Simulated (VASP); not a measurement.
# Sn2GeN2 (P-3m1) in VASP: single point with PBE

Aim: the single point of Sn2GeN2 with PBE.

All numbers are computed with VASP 6.6.1; they aren't measurements. Logs are shortened: lines on timing, memory, paths and dates and some standing lists are left out, and cuts for length are marked.

## 1. The cell of the first run

The structure is trigonal, space group P-3m1 (No. 164). The conventional cell has a = 3.245 Å, b = 3.245 Å, c = 8.616 Å, α = 90.00°, β = 90.00°, γ = 120.00°. Sn (site symmetry 3m) has 1 N at 2.11 Å within 2.8 Å. Within 2.8 Å of Ge (site symmetry -3m) lie 6 N at 2.10 Å. N (site symmetry 3m) has 3 Ge at 2.10 Å and 1 Sn at 2.11 Å and 3 N at 2.68 Å within 2.8 Å.

The cell was generated, and may not be a known phase.

## 2. Single point, PBE

File INCAR:

```
SYSTEM = Sn2GeN2
PREC     = Accurate       ! precision mode
ENCUT    = 600            ! plane-wave cutoff, eV
EDIFF    = 1E-6           ! SCF threshold, eV
ISMEAR   = 0              ! smearing method
SIGMA    = 0.15           ! smearing width, eV
LREAL    = .False.        ! projectors in reciprocal space
LASPH    = .True.         ! aspherical terms in the spheres
NELM     = 120            ! most SCF steps
ALGO     = Normal         ! electronic algorithm
ISIF     = 2              ! what is computed and relaxed
LWAVE    = .False.        ! write WAVECAR
LCHARG   = .True.         ! write CHGCAR
GGA      = PE             ! functional
LELF     = .True.         ! ELF
LVHAR    = .True.       
NBANDS   = 34             ! bands
GGA_COMPAT= .False.
```

File KPOINTS:

```
regular mesh
0
Gamma
  3 3 2
  0 0 0
```

File POSCAR:

```
Sn2GeN2
1.0
    3.2448612912     -0.0000000023      0.0000000000
   -1.6224306436      2.8101323111      0.0000000000
    0.0000000000      0.0000000000      8.6155644132
Sn Ge N
2 1 2
Direct
    0.3333333333      0.6666666667      0.3564630594
    0.6666666667      0.3333333333      0.6435369406
    0.0000000000      0.0000000000      0.0000000000
    0.3333333333      0.6666666667      0.1112400891
    0.6666666667      0.3333333333      0.8887599109
```

Potentials or basis: VASP PAW PBE potentials, release 64 (Sn_d, Ge_d, N).

Command:

```
$ cat potpaw_PBE.64/Sn_d/POTCAR potpaw_PBE.64/Ge_d/POTCAR potpaw_PBE.64/N/POTCAR > POTCAR
$ mpirun -np 1 vasp_std > vasp.out
```

OUTCAR:

```text
SYSTEM = Sn2GeN2
   PREC = Accurate
   ENCUT = 600
   EDIFF = 1E-6
   ISMEAR = 0
   LREAL = .False.
   LASPH = .True.
   NELM = 120
   ISIF = 2
   GGA = PE

 ion  position               nearest neighbor table
   1  0.333  0.667  0.356-   4 2.11   2 3.10   2 3.10   2 3.10
   2  0.667  0.333  0.644-   5 2.11   1 3.10   1 3.10   1 3.10
   3  0.000  0.000  0.000-   4 2.10   5 2.10   5 2.10   4 2.10   5 2.10   4 2.10
   4  0.333  0.667  0.111-   3 2.10   3 2.10   3 2.10   1 2.11
   5  0.667  0.333  0.889-   3 2.10   3 2.10   3 2.10   2 2.11

  LATTYP: Found a hexagonal cell.
 ALAT       =     3.2448612912
 C/A-ratio  =     2.6551410492

  Lattice vectors:

 A1 = (   3.2448612912,  -0.0000000023,   0.0000000000)
 A2 = (  -1.6224306436,   2.8101323111,   0.0000000000)
 A3 = (   0.0000000000,   0.0000000000,   8.6155644132)

Analysis of symmetry for initial positions (statically):
=====================================================================
 Subroutine PRICEL returns:
 Original cell was already a primitive cell.

 Routine SETGRP: Setting up the symmetry group for a
 hexagonal supercell.

 Subroutine GETGRP returns: Found 12 space group operations
 (whereof 12 operations were pure point group operations)
 out of a pool of 24 trial point group operations.

The static configuration has the point symmetry D_3d.

Analysis of symmetry for dynamics (positions and initial velocities):
=====================================================================
 Subroutine PRICEL returns:
 Original cell was already a primitive cell.

 Routine SETGRP: Setting up the symmetry group for a
 hexagonal supercell.

 Subroutine GETGRP returns: Found 12 space group operations
 (whereof 12 operations were pure point group operations)
 out of a pool of 24 trial point group operations.

The dynamic configuration has the point symmetry D_3d.

 Subroutine INISYM returns: Found 12 space group operations
 (whereof 12 operations are pure point group operations),
 and found     1 'primitive' translations

----------------------------------------------------------------------------------------

                                     Primitive cell

  volume of cell :      78.5609

  direct lattice vectors                    reciprocal lattice vectors
     3.244861291 -0.000000002  0.000000000     0.308179583  0.177927565  0.000000000
    -1.622430644  2.810132311  0.000000000     0.000000000  0.355855131  0.000000000
     0.000000000  0.000000000  8.615564413     0.000000000  0.000000000  0.116069006

[... 73 lines left out ...]
   NSW    =      0    number of steps for IOM
   IBRION =     -1    ionic relax: 0-MD 1-quasi-New 2-CG
   NFREE  =      0    steps in history (QN), initial steepest desc. (CG)
   ISIF   =      2    stress and relaxation
   ISYM   =      2    0-nonsym 1-usesym 2-fastsym
   POTIM  = 0.5000    time-step for ionic-motion
   TEBEG  =    0.0;   TEEND  =   0.0 temperature during run
   PSTRESS=    0.0 pullay stress
   NELECT =      52.0000    total number of electrons
   NUPDOWN=      -1.0000    fix difference up-down
   EMIN   =  10.00;   EMAX   =-10.00  energy-range for DOS
   EFERMI =   0.00;   METHOD = LEGACY
   ISMEAR =     0;   SIGMA  =   0.15  broadening in eV -4-tet -1-fermi 0-gaus
   EFERMI_NEDOS =   21; number of points for ismear=-14 and -15
   IALGO  =     38    algorithm
   IMIX   =      4    mixing-type and parameters
     AMIX     =   0.40;   BMIX     =  1.00
     AMIX_MAG =   1.60;   BMIX_MAG =  1.00
  volume/ion in A,a.u.               =      15.71       106.03
  Fermi-wavevector in a.u.,A,eV,Ry     =   1.426725  2.696120 27.695277  2.035545
  Thomas-Fermi vector in A             =   2.546972
   LORBIT       =      0    0 simple, 1 ext, 2 COOP (PROOUT), +10 PAW based schemes
   GGA     = PE    functional components
   LHFCALC =     F    Hartree Fock is set to
   AEXX    =    0.0000 exact exchange contribution
   IVDW    =     0    specifies the selected vdW correction
   LEPSILON=     F    determine dielectric tensor
   LRPA    =     F    only Hartree local field effects (RPA)
 non-spin polarized calculation
 Gauss-broadening in eV      SIGMA  =   0.15
  energy-cutoff  :      600.00
  volume of cell :       78.56
 maximum number of plane-waves:      2662
 NGX is ok and might be reduce to    28

 number of electron      51.9999996 magnetization

 Free energy of the ion-electron system (eV)
  ---------------------------------------------------
  ext. energy  EPLUGINS =         0.00000000
  ---------------------------------------------------
  free energy    TOTEN  =       -27.08232094 eV

  energy without entropy =      -27.07520230  energy(sigma->0) =      -27.07876162

 E-fermi :   8.0118     XC(G=0): -11.2753

 val. band max:        7.8695104622   @ k =   0.3333   0.3333   0.5000
 cond. band min:       8.1111000610   @ k =   0.0000   0.0000   0.0000
 fundamental gap:      0.2415895988
 Fermi energy:         8.0118196177

 k-point     1 :       0.0000    0.0000    0.0000
  band No.  band energies     occupation
      1     -16.4276      2.00000
      2     -16.3807      2.00000
      3     -16.3807      2.00000
      4     -16.3367      2.00000
      5     -16.3367      2.00000
      6     -13.2059      2.00000
[... 211 lines left out ...]
     33      15.0986      0.00000
     34      17.3474      0.00000

------------------------ aborting loop because EDIFF is reached ----------------------------------------

  FORCE on cell =-STRESS in cart. coord.  units (eV):
  Direction    XX          YY          ZZ          XY          YZ          ZX
  --------------------------------------------------------------------------------------
  -------------------------------------------------------------------------------------
  Total       -0.0603829     -0.0603829      0.3327354     -0.0000000      0.0000000     -0.0000000
  in kB       -1.2314530     -1.2314530      6.7858292     -0.0000000      0.0000000     -0.0000000
  external PRESSURE =       1.4409744 kB  Pullay stress =       0.0000000 kB

 VOLUME and BASIS-vectors are now :
 -----------------------------------------------------------------------------
  energy-cutoff  :      600.00
  volume of cell :       78.56
      direct lattice vectors                 reciprocal lattice vectors
     3.244861291 -0.000000002  0.000000000     0.308179583  0.177927565  0.000000000
    -1.622430644  2.810132311  0.000000000     0.000000000  0.355855131  0.000000000
     0.000000000  0.000000000  8.615564413     0.000000000  0.000000000  0.116069006

 POSITION                                       TOTAL-FORCE (eV/Angst)
 -----------------------------------------------------------------------------------
      0.00000      1.87342      3.07113         0.000000      0.000000      0.043832
      1.62243      0.93671      5.54443        -0.000000      0.000000     -0.043832
      0.00000      0.00000      0.00000        -0.000000     -0.000000      0.000000
      0.00000      1.87342      0.95840         0.000000      0.000000     -0.006446
      1.62243      0.93671      7.65717        -0.000000     -0.000000      0.006446
 -----------------------------------------------------------------------------------
    total drift:                                0.000000     -0.000000     -0.000000

  FREE ENERGIE OF THE ION-ELECTRON SYSTEM (eV)
  ---------------------------------------------------
  free  energy   TOTEN  =       -27.0823209444 eV

  energy  without entropy=      -27.0752022970  energy(sigma->0) =      -27.07876162
```

It took 36 s on 1 thread of Intel Xeon 8481C, shared host; peak memory 0.23 GiB.

Results:

```yaml
Free_energy: -27.0823 eV
Pressure: 0.1 GPa
Largest_force: 0.044 eV/Å
Band_gap_on_the_k_mesh: zero (bands 26 and 27 overlap by 2.07 eV)
```

Forces in eV/Å, atoms in the order of the input:
```
Sn   0.000  0.000  0.044
Sn   0.000  0.000 -0.044
Ge   0.000  0.000  0.000
N    0.000  0.000 -0.006
N    0.000  0.000  0.006
```

Stress tensor (GPa, compression positive):
```
-0.12  0.00  0.00
 0.00 -0.12  0.00
 0.00  0.00  0.68
```

Caveat: the k points lie up to 0.75 Å⁻¹ apart, too coarse for converged energies and pressures of a metal; spin-orbit coupling is left out, which moves the levels of the heavy elements.

The gap in the log of VASP goes by the Fermi energy; the results here count the filled bands.